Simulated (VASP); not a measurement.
# CoPdO2 (R-3m) in VASP: further runs

The runs below take CoPdO2 through single point, with PBE.

Everything below comes from runs of VASP 6.6.1. Logs are shortened: lines on timing, memory, paths and dates and some standing lists are left out, and cuts for length are marked.

### 1 The cell of the first run

The structure is trigonal, space group R-3m (No. 166). The conventional cell has a = 2.826 Å, b = 2.826 Å, c = 17.761 Å, α = 90.00°, β = 90.00°, γ = 120.00°. Within 2.6 Å of Pd (site symmetry -3m) lie 2 O at 1.99 Å. Within 2.5 Å of Co (site symmetry -3m) lie 6 O at 1.90 Å. O (site symmetry 3m) has 3 Co at 1.90 Å and 1 Pd at 1.99 Å within 2.5 Å.

### 2 Single point, PBE

Contents of INCAR:

```
ALGO     = Normal         # electronic algorithm
EDIFF    = 1E-7           # SCF threshold, eV
ENCUT    = 520            # plane-wave cutoff, eV
GGA      = PE             # functional
ISIF     = 2              # what is computed and relaxed
ISMEAR   = -1             # smearing method
LASPH    = True           # aspherical terms in the spheres
LCHARG   = False          # write CHGCAR
LREAL    = False          # projectors in reciprocal space
LWAVE    = False          # write WAVECAR
NBANDS   = 24             # bands
NELM     = 100            # most SCF steps
PREC     = Accurate       # precision mode
SIGMA    = 0.1            # smearing width, eV
```

Contents of KPOINTS:

```
k-points
0
Gamma
  7 7 7
```

Contents of POSCAR:

```
CoPdO2
1.0
    1.4130520000      2.4474760000      0.0000000000
   -1.4130520000      2.4474760000      0.0000000000
    0.0000000000     -1.6316500000      5.9204150000
Pd Co O
1 1 2
Direct
    0.0000000000      0.0000000000      0.0000000000
    0.5000000000      0.5000000000      0.5000000000
    0.1121500000      0.1121500000      0.3364500000
    0.8878500000      0.8878500000      0.6635500000
```

Potentials or basis: VASP PAW PBE potentials, release 64 (Pd, Co, O).

Started as:

```sh
$ cat potpaw_PBE.64/Pd/POTCAR potpaw_PBE.64/Co/POTCAR potpaw_PBE.64/O/POTCAR > POTCAR
$ mpirun -np 1 vasp_std > vasp.out
```

OUTCAR:

```text
EDIFF = 1E-7
   ENCUT = 520
   GGA = PE
   ISIF = 2
   ISMEAR = -1
   LASPH = True
   LREAL = False
   NELM = 100
   PREC = Accurate

 ion  position               nearest neighbor table
   1  0.000  0.000  0.000-   3 1.99   4 1.99
   2  0.500  0.500  0.500-   3 1.90   4 1.90   3 1.90   3 1.90   4 1.90   4 1.90
   3  0.112  0.112  0.336-   2 1.90   2 1.90   2 1.90   1 1.99
   4  0.888  0.888  0.664-   2 1.90   2 1.90   2 1.90   1 1.99

  LATTYP: Found a trigonal (rhomboedric) cell.
 ALAT       =     6.1411401050
 COS(alpha) =     0.8941116276

  Lattice vectors:

 A1 = (   1.4130520000,   0.8158260000,   5.9204150000)
 A2 = (  -1.4130520000,   0.8158260000,   5.9204150000)
 A3 = (   0.0000000000,  -1.6316500000,   5.9204150000)

Analysis of symmetry for initial positions (statically):
=====================================================================
 Subroutine PRICEL returns:
 Original cell was already a primitive cell.

 Routine SETGRP: Setting up the symmetry group for a
 trigonal (rhombohedral) supercell.

 Subroutine GETGRP returns: Found 12 space group operations
 (whereof 12 operations were pure point group operations)
 out of a pool of 12 trial point group operations.

The static configuration has the point symmetry D_3d.

Analysis of symmetry for dynamics (positions and initial velocities):
=====================================================================
 Subroutine PRICEL returns:
 Original cell was already a primitive cell.

 Routine SETGRP: Setting up the symmetry group for a
 trigonal (rhombohedral) supercell.

 Subroutine GETGRP returns: Found 12 space group operations
 (whereof 12 operations were pure point group operations)
 out of a pool of 12 trial point group operations.

The dynamic configuration has the point symmetry D_3d.

 Subroutine INISYM returns: Found 12 space group operations
 (whereof 12 operations are pure point group operations),
 and found     1 'primitive' translations

----------------------------------------------------------------------------------------

                                     Primitive cell

  volume of cell :      40.9505
[... 86 lines left out ...]
   ICHARG =      2    charge: 1-file 2-atom 10-const
   ISPIN  =      1    spin polarized calculation?
   LNONCOLLINEAR =      F non collinear calculations
   LSORBIT =      F    spin-orbit coupling
   LASPH  =      T    aspherical Exc in radial PAW
   ENCUT  =  520.0 eV  38.22 Ry    6.18 a.u.   5.25  5.25 11.42*2*pi/ulx,y,z
   NELM   =    100;   NELMIN=  2; NELMDL= -5     # of ELM steps
   EDIFF  = 0.1E-06   stopping-criterion for ELM
   LREAL  =      F    real-space projection
   EDIFFG = 0.1E-05   stopping-criterion for IOM
   NSW    =      0    number of steps for IOM
   IBRION =     -1    ionic relax: 0-MD 1-quasi-New 2-CG
   NFREE  =      0    steps in history (QN), initial steepest desc. (CG)
   ISIF   =      2    stress and relaxation
   ISYM   =      2    0-nonsym 1-usesym 2-fastsym
   POTIM  = 0.5000    time-step for ionic-motion
   TEBEG  =    0.0;   TEEND  =   0.0 temperature during run
   PSTRESS=    0.0 pullay stress
   NELECT =      31.0000    total number of electrons
   NUPDOWN=      -1.0000    fix difference up-down
   EMIN   =  10.00;   EMAX   =-10.00  energy-range for DOS
   EFERMI =   0.00;   METHOD = LEGACY
   ISMEAR =    -1;   SIGMA  =   0.10  broadening in eV -4-tet -1-fermi 0-gaus
   EFERMI_NEDOS =   21; number of points for ismear=-14 and -15
   IALGO  =     38    algorithm
   IMIX   =      4    mixing-type and parameters
     AMIX     =   0.40;   BMIX     =  1.00
     AMIX_MAG =   1.60;   BMIX_MAG =  1.00
  volume/ion in A,a.u.               =      10.24        69.09
  Fermi-wavevector in a.u.,A,eV,Ry     =   1.492024  2.819517 30.288415  2.226136
  Thomas-Fermi vector in A             =   2.604605
   LORBIT       =      0    0 simple, 1 ext, 2 COOP (PROOUT), +10 PAW based schemes
   GGA     = PE    functional components
   LHFCALC =     F    Hartree Fock is set to
   AEXX    =    0.0000 exact exchange contribution
   IVDW    =     0    specifies the selected vdW correction
   LEPSILON=     F    determine dielectric tensor
   LRPA    =     F    only Hartree local field effects (RPA)
 non-spin polarized calculation
  energy-cutoff  :      520.00
  volume of cell :       40.95
 maximum number of plane-waves:      1113
 NGX is ok and might be reduce to    24
   NGX = 11   NGY = 11   NGZ = 23

 number of electron      30.9999997 magnetization

 Free energy of the ion-electron system (eV)
  ---------------------------------------------------
  ext. energy  EPLUGINS =         0.00000000
  ---------------------------------------------------
  free energy    TOTEN  =       -25.57988096 eV

  energy without entropy =      -25.52946848  energy(sigma->0) =      -25.55467472

 E-fermi :   8.0742     XC(G=0): -12.5035

 val. band max:        8.0543948755   @ k =   0.4286   0.4286   0.0000
 cond. band min:       8.0940027453   @ k =  -0.4286  -0.4286   0.1429
 fundamental gap:      0.0396078698
 Fermi energy:         8.0742304945

 k-point     1 :       0.0000    0.0000    0.0000
  band No.  band energies     occupation
      1     -13.0526      2.00000
      2     -11.1692      2.00000
      3      -0.6697      2.00000
      4       1.8916      2.00000
      5       1.8916      2.00000
      6       2.7549      2.00000
[... 637 lines left out ...]
     23      22.1296      0.00000
     24      23.0132      0.00000

 [... further k-points ...]

------------------------ aborting loop because EDIFF is reached ----------------------------------------

  FORCE on cell =-STRESS in cart. coord.  units (eV):
  Direction    XX          YY          ZZ          XY          YZ          ZX
  --------------------------------------------------------------------------------------
  -------------------------------------------------------------------------------------
  Total        1.6296900      1.6296875      1.9195763      0.0000000      0.0000002      0.0000000
  in kB       63.7612526     63.7611558     75.1029901      0.0000000      0.0000085      0.0000000
  external PRESSURE =      67.5417995 kB  Pullay stress =       0.0000000 kB

 VOLUME and BASIS-vectors are now :
 -----------------------------------------------------------------------------
  energy-cutoff  :      520.00
  volume of cell :       40.95
      direct lattice vectors                 reciprocal lattice vectors
     1.413052000  2.447476000  0.000000000     0.353844020  0.204292095  0.056302336
    -1.413052000  2.447476000  0.000000000    -0.353844020  0.204292095  0.056302336
     0.000000000 -1.631650000  5.920415000     0.000000000  0.000000000  0.168907078

 POSITION                                       TOTAL-FORCE (eV/Angst)
 -----------------------------------------------------------------------------------
      0.00000      0.00000      0.00000         0.000000     -0.000000      0.000000
      0.00000      1.63165      2.96021        -0.000000     -0.000000      0.000000
      0.00000      0.00000      1.99192        -0.000000      0.000000      0.123573
      0.00000      3.26330      3.92849        -0.000000     -0.000000     -0.123573
 -----------------------------------------------------------------------------------
    total drift:                               -0.000000      0.000000     -0.000000

  FREE ENERGIE OF THE ION-ELECTRON SYSTEM (eV)
  ---------------------------------------------------
  free  energy   TOTEN  =       -25.5798809636 eV

  energy  without entropy=      -25.5294684825  energy(sigma->0) =      -25.55467472
```

It took 2 min on 1 thread of Intel Xeon 8259CL, shared host; peak memory 0.2 GiB.

Results:

| Quantity | Value |
| --- | --- |
| Free energy | -25.5799 eV |
| Pressure | 6.8 GPa |
| Largest force | 0.124 eV/Å |

Forces in eV/Å, atoms in the order of the input:
```
Pd   0.000  0.000  0.000
Co   0.000  0.000  0.000
O    0.000  0.000  0.124
O    0.000  0.000 -0.124
```

Stress tensor (GPa, compression positive):
```
6.38 0.00 0.00
0.00 6.38 0.00
0.00 0.00 7.51
```

Caveat: the k points lie up to 0.37 Å⁻¹ apart; an odd number of electrons without spin polarisation forces a metal; a magnetic or distorted state may lie lower; the run has no spin polarisation; semilocal functionals often make such compounds metallic where correlation or magnetic order opens a gap, which also shifts bond lengths. With open d or f shells a metallic result of PBE can be an artefact of self-interaction; +U or a hybrid may open a gap.

### 3 Single point, PBE

Contents of INCAR:

```
SYSTEM = CoPdO2
  PREC = Accurate
  ENCUT = 520
  EDIFF = 1E-6
  ISMEAR = -1
  SIGMA = 0.1
  LREAL = .FALSE.
  LASPH = .TRUE.
  NELM = 80
  ALGO = Normal
  ISIF = 2
  LWAVE = .FALSE.
  LCHARG = .TRUE.
  GGA = PE
  LELF = .TRUE.
  LVHAR = .TRUE.
  NBANDS = 24
```

Contents of KPOINTS:

```
regular mesh
0
G
  7 7 7
  0 0 0
```

POSCAR is that of step 2.

Potentials or basis: VASP PAW PBE potentials, release 64 (Pd, Co, O).

Started as:

```sh
$ cat potpaw_PBE.64/Pd/POTCAR potpaw_PBE.64/Co/POTCAR potpaw_PBE.64/O/POTCAR > POTCAR
$ mpirun -np 1 vasp_std > vasp.out
```

It took 1.7 min on 1 thread of Intel Xeon 8259CL, shared host; peak memory 0.2 GiB.

The run converged. Its results:

- Free energy: -25.5799 eV
- Pressure: 6.7 GPa
- Largest force: 0.123 eV/Å

Forces on the atoms (eV/Å):
```
Pd   0.000  0.000  0.000
Co   0.000  0.000  0.000
O    0.000  0.000  0.123
O    0.000  0.000 -0.123
```

Stress tensor (GPa, compression positive):
```
6.36 0.00 0.00
0.00 6.36 0.00
0.00 0.00 7.49
```

Levels at points of the mesh, in eV from the Fermi level:
```csv
k point,band 12,band 13,band 14,band 15,band 16,band 17,band 18,band 19,band 20,band 21
"(0.00, 0.00, 0.00)",-1.84,-1.84,-1.57,-1.57,-1.12,2.02,2.02,2.90,6.36,9.37
```

Caveat: the k points lie up to 0.37 Å⁻¹ apart; an odd number of electrons without spin polarisation forces a metal; a magnetic or distorted state may lie lower; the run has no spin polarisation; semilocal functionals often make such compounds metallic where correlation or magnetic order opens a gap, which also shifts bond lengths. Spin polarisation is off, so any magnetic state and its effect on volume and gap are missing.
